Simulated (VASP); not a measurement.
# C (Fd-3m) in VASP: further runs, part 2 of 2

VASP 6.6.1. The steps go on from the part before.

## (3) Single point, r2SCAN+rVV10 (5.46 Å³/atom)

This run uses another cell than the first one, of 5.46 Å³/atom.

File POSCAR:

```
C
1.0
    0.0000000000      1.7609617886      1.7609617886
    1.7609617886      0.0000000000      1.7609617886
    1.7609617886      1.7609617886      0.0000000000
C
2
Direct
    0.0000000000      0.0000000000      0.0000000000
    0.2500000000      0.2500000000      0.2500000000
```

File INCAR.step1:

```
SYSTEM = C
  PREC = Accurate
  ENCUT = 660
  ISMEAR = 0
  SIGMA = 0.02
  LREAL = .False.
  LASPH = .True.
  NELM = 120
  NBANDS = 11
  GGA = PE
  ALGO = Normal
  EDIFF = 1E-5
  LWAVE = .True.
  LCHARG = .False.
  GGA_COMPAT = .False.
```

File INCAR.step2:

```
SYSTEM = C
  PREC = Accurate
  ENCUT = 660
  EDIFF = 1E-6
  ISMEAR = 0
  SIGMA = 0.02
  LREAL = .False.
  LASPH = .True.
  NELM = 120
  ALGO = Normal
  ISIF = 2
  LWAVE = .False.
  LCHARG = .False.
  METAGGA = R2SCAN
  LMIXTAU = .True.
  LUSE_VDW = .True.
  IVDW_NL = 2
  BPARAM = 11.95
  CPARAM = 0.0093
  NBANDS = 11
  ISTART = 1
  GGA_COMPAT = .False.
```

File KPOINTS:

```
regular mesh
0
Gamma
  12 12 12
  0 0 0
```

Potentials or basis: VASP PAW PBE potentials, release 64 (C).

Run with:

```
> cat potpaw_PBE.64/C/POTCAR > POTCAR
> cp INCAR.step1 INCAR
> mpirun -np 1 vasp_std > vasp.out
> cp INCAR.step2 INCAR
> mpirun -np 1 vasp_std > vasp.out
```

OUTCAR:

```text
SYSTEM = C
   PREC = Accurate
   ENCUT = 660
   EDIFF = 1E-6
   ISMEAR = 0
   LREAL = .False.
   LASPH = .True.
   NELM = 120
   ISIF = 2
   METAGGA = R2SCAN
   IVDW_NL = 2
   BPARAM = 11.95
   ISTART = 1

 ion  position               nearest neighbor table
   1  0.000  0.000  0.000-   2 1.53   2 1.53   2 1.53   2 1.53
   2  0.250  0.250  0.250-   1 1.53   1 1.53   1 1.53   1 1.53

  LATTYP: Found a face centered cubic cell.
 ALAT       =     3.5219235772

  Lattice vectors:

 A1 = (   0.0000000000,   1.7609617886,   1.7609617886)
 A2 = (   1.7609617886,   0.0000000000,   1.7609617886)
 A3 = (   1.7609617886,   1.7609617886,   0.0000000000)

Analysis of symmetry for initial positions (statically):
=====================================================================
 Subroutine PRICEL returns:
 Original cell was already a primitive cell.

 Routine SETGRP: Setting up the symmetry group for a
 face centered cubic supercell.

 Subroutine GETGRP returns: Found 48 space group operations
 (whereof 24 operations were pure point group operations)
 out of a pool of 48 trial point group operations.

The static configuration has the point symmetry T_d .
 The point group associated with its full space group is O_h .

Analysis of symmetry for dynamics (positions and initial velocities):
=====================================================================
 Subroutine PRICEL returns:
 Original cell was already a primitive cell.

 Routine SETGRP: Setting up the symmetry group for a
 face centered cubic supercell.

 Subroutine GETGRP returns: Found 48 space group operations
 (whereof 24 operations were pure point group operations)
 out of a pool of 48 trial point group operations.

The dynamic configuration has the point symmetry T_d .
 The point group associated with its full space group is O_h .

 Subroutine INISYM returns: Found 48 space group operations
 (whereof 24 operations are pure point group operations),
[... 122 lines left out ...]
   LHFCALC =     F    Hartree Fock is set to
   AEXX    =    0.0000 exact exchange contribution
   IVDW_NL    =     2    kernel type
   BPARAM     =11.9500
   IVDW    =     0    specifies the selected vdW correction
   LEPSILON=     F    determine dielectric tensor
   LRPA    =     F    only Hartree local field effects (RPA)
 non-spin polarized calculation
 Gauss-broadening in eV      SIGMA  =   0.02
  energy-cutoff  :      660.00
  volume of cell :       10.92
 maximum number of plane-waves:       444
 NGX is ok and might be reduce to    24

 number of electron       8.0000000 magnetization

 Free energy of the ion-electron system (eV)
  ---------------------------------------------------
  ext. energy  EPLUGINS =         0.00000000
  ---------------------------------------------------
  free energy    TOTEN  =       -19.57581830 eV

  energy without entropy =      -19.57581830  energy(sigma->0) =      -19.57581830

 E-fermi :  10.3906     XC(G=0): -14.4972

 val. band max:       10.2748743666   @ k =   0.0000   0.0000   0.0000
 cond. band min:      14.6818588675   @ k =   0.3333   0.3333   0.0000
 fundamental gap:      4.4069845009
 Fermi energy:        10.3905980579

 k-point     1 :       0.0000    0.0000    0.0000
  band No.  band energies     occupation
      1     -12.9671      2.00000
      2      10.2749      2.00000
      3      10.2749      2.00000
      4      10.2749      2.00000
      5      16.2089      0.00000
      6      16.2089      0.00000
      7      16.2089      0.00000
      8      25.0039      0.00000
      9      31.1231      0.00000
     10      38.0776      0.00000
     11      38.0776      0.00000
[... 309 lines left out ...]
 k-point    24 :      -0.4167    0.1667    0.0000
  band No.  band energies     occupation
      1      -6.3432      2.00000
      2      -3.3262      2.00000
      3       4.2831      2.00000
      4       6.3261      2.00000
      5      18.3243      0.00000
      6      21.2808      0.00000
      7      22.4923      0.00000
      8      27.1176      0.00000
      9      31.2530      0.00000
     10      35.9577      0.00000
     11      37.0039      0.00000

 [... further k-points ...]

------------------------ aborting loop because EDIFF is reached ----------------------------------------

  FORCE on cell =-STRESS in cart. coord.  units (eV):
  Direction    XX          YY          ZZ          XY          YZ          ZX
  --------------------------------------------------------------------------------------
  -------------------------------------------------------------------------------------
  Total        1.0114156      1.0114156      1.0114156      0.0000000      0.0000000     -0.0000000
  in kB      148.3748937    148.3748937    148.3748937      0.0000000      0.0000000     -0.0000000
  external PRESSURE =     148.3748937 kB  Pullay stress =       0.0000000 kB

 VOLUME and BASIS-vectors are now :
 -----------------------------------------------------------------------------
  energy-cutoff  :      660.00
  volume of cell :       10.92
      direct lattice vectors                 reciprocal lattice vectors
     0.000000000  1.760961789  1.760961789    -0.283935746  0.283935746  0.283935746
     1.760961789  0.000000000  1.760961789     0.283935746 -0.283935746  0.283935746
     1.760961789  1.760961789  0.000000000     0.283935746  0.283935746 -0.283935746

 POSITION                                       TOTAL-FORCE (eV/Angst)
 -----------------------------------------------------------------------------------
      0.00000      0.00000      0.00000         0.000000      0.000000      0.000000
      0.88048      0.88048      0.88048        -0.000000     -0.000000     -0.000000
 -----------------------------------------------------------------------------------
    total drift:                               -0.000000      0.000000      0.000000

  FREE ENERGIE OF THE ION-ELECTRON SYSTEM (eV)
  ---------------------------------------------------
  free  energy   TOTEN  =       -19.5758183044 eV

  energy  without entropy=      -19.5758183044  energy(sigma->0) =      -19.57581830
```

OUTCAR.step1:

```text
SYSTEM = C
   PREC = Accurate
   ENCUT = 660
   ISMEAR = 0
   LREAL = .False.
[... 561 lines left out ...]
      0.00000      0.00000      0.00000        -0.000000     -0.000000      0.000000
      0.88048      0.88048      0.88048         0.000000      0.000000     -0.000000
 -----------------------------------------------------------------------------------
    total drift:                               -0.000000      0.000000      0.000000

  FREE ENERGIE OF THE ION-ELECTRON SYSTEM (eV)
  ---------------------------------------------------
  free  energy   TOTEN  =       -18.1653318677 eV

  energy  without entropy=      -18.1653318677  energy(sigma->0) =      -18.16533187
```

OSZICAR.step1:

```text
N       E                     dE             d eps       ncg     rms          rms(c)
DAV:   1     0.503105966992E+01    0.50311E+01   -0.55773E+03  1608   0.871E+02
DAV:   2    -0.183428781027E+02   -0.23374E+02   -0.22603E+02  2084   0.143E+02
DAV:   3    -0.188770664817E+02   -0.53419E+00   -0.53304E+00  1863   0.164E+01
DAV:   4    -0.188780255303E+02   -0.95905E-03   -0.95903E-03  1697   0.840E-01
DAV:   5    -0.188780266187E+02   -0.10884E-05   -0.10884E-05  1803   0.278E-02    0.581E+00
DAV:   6    -0.183432632404E+02    0.53476E+00   -0.27864E-01  1620   0.375E+00    0.347E+00
DAV:   7    -0.181633781187E+02    0.17989E+00   -0.33764E-01  1692   0.419E+00    0.812E-01
DAV:   8    -0.181652750481E+02   -0.18969E-02   -0.93255E-03  1665   0.737E-01    0.446E-02
DAV:   9    -0.181653107648E+02   -0.35717E-04   -0.60447E-05  1873   0.630E-02    0.249E-02
DAV:  10    -0.181653317974E+02   -0.21033E-04   -0.15005E-05  1686   0.347E-02    0.524E-03
DAV:  11    -0.181653318677E+02   -0.70281E-07   -0.24181E-07   822   0.462E-03
   1 F= -.18165332E+02 E0= -.18165332E+02  d E =-.375672E-73
```

It took 66 s on 1 thread of Intel Xeon 8481C, shared host; peak memory 0.21 GiB.

Results:

| Property | Result |
| --- | --- |
| Free energy | -19.5758 eV |
| Pressure | 14.8 GPa |
| Band gap on the k mesh | 4.41 eV (least direct gap 5.93 eV) |

Levels at points of the mesh, in eV from the valence-band top:
| k point | band 1 | band 2 | band 3 | band 4 | band 5 | band 6 | band 7 | band 8 | band 9 |
| --- | --- | --- | --- | --- | --- | --- | --- | --- | --- |
| (0.00, 0.00, 0.00) | -23.24 | 0.00 | 0.00 | 0.00 | 5.93 | 5.93 | 5.93 | 14.73 | 20.85 |
| (0.50, 0.00, 0.00) | -17.06 | -14.50 | -3.08 | -3.08 | 9.02 | 9.02 | 9.66 | 17.02 | 23.74 |
| (0.50, 0.50, 0.00) | -13.88 | -13.88 | -6.91 | -6.91 | 5.05 | 5.05 | 18.48 | 18.48 | 25.34 |

Caveat: the cell stands under pressure; the PAW data sets were made with another functional, which shifts forces and pressure a little.

## (4) Single point, r2SCAN+rVV10 (5.12 Å³/atom)

This run uses another cell than the first one, of 5.12 Å³/atom.

File POSCAR:

```
C
1.0
    0.0000000000      1.7238778320      1.7238778320
    1.7238778320      0.0000000000      1.7238778320
    1.7238778320      1.7238778320      0.0000000000
C
2
Direct
    0.0000000000      0.0000000000      0.0000000000
    0.2500000000      0.2500000000      0.2500000000
```

File INCAR.step1:

```
  PREC = Accurate
  ENCUT = 660
  ISMEAR = 0
  SIGMA = 0.02
  LREAL = F
  LASPH = T
  NELM = 120
  NBANDS = 11
  GGA = PE
  ALGO = Normal
  EDIFF = 1E-5
  LWAVE = T
  LCHARG = F
  GGA_COMPAT = F
```

File INCAR.step2:

```
  PREC = Accurate
  ENCUT = 660
  EDIFF = 1E-6
  ISMEAR = 0
  SIGMA = 0.02
  LREAL = F
  LASPH = T
  NELM = 120
  ALGO = Normal
  ISIF = 2
  LWAVE = F
  LCHARG = F
  METAGGA = R2SCAN
  LMIXTAU = T
  LUSE_VDW = T
  IVDW_NL = 2
  BPARAM = 11.95
  CPARAM = 0.0093
  NBANDS = 11
  ISTART = 1
  GGA_COMPAT = F
```

File KPOINTS:

```
regular mesh
0
Gamma
  12 12 12
```

Run with:

```
> cat potpaw_PBE.64/C/POTCAR > POTCAR
> cp INCAR.step1 INCAR
> mpirun -np 1 vasp_std > vasp.out
> cp INCAR.step2 INCAR
> mpirun -np 1 vasp_std > vasp.out
```

It took 40 s on 1 thread of Intel Xeon 8481C, shared host; peak memory 0.17 GiB.

It converged, with:

* Free energy: -19.4363 eV
* Pressure: 51.2 GPa
* Band gap on the k mesh: 4.56 eV (least direct gap 6.11 eV)

Levels at points of the mesh, in eV from the valence-band top:
```tsv
k point	band 2	band 3	band 4	band 5	band 6	band 7
(0.00, 0.00, 0.00)	0.00	0.00	0.00	6.11	6.11	6.11
(0.50, 0.00, 0.00)	-15.27	-3.26	-3.26	9.29	9.29	10.60
(0.50, 0.50, 0.00)	-14.37	-7.33	-7.33	5.19	5.19	19.54
```

Caveat: the cell stands under pressure; the PAW data sets were made with another functional, which shifts forces and pressure a little.

## (5) Overview

```csv
cell,gap on the mesh (eV),pressure (GPa)
"a = 2.565 Å, angles 60.0°, 2 atoms",4.20,-23.7
"a = 2.490 Å, angles 60.0°, 2 atoms",4.41,14.8
"a = 2.438 Å, angles 60.0°, 2 atoms",4.56,51.2
```

Alike in all rows: task single point; level r2SCAN+rVV10; potentials or basis VASP PAW PBE potentials, release 64 (C); no spin polarisation; k mesh 12 × 12 × 12; cutoff (eV) 660; smearing gaussian 0.02 eV.

Caveats: the PAW data sets were made with another functional, which shifts forces and pressure a little; the cell stands under pressure (at least some runs); the cell stands under tension (at least some runs).

Absolute energies hang on the potentials; compare differences alone.
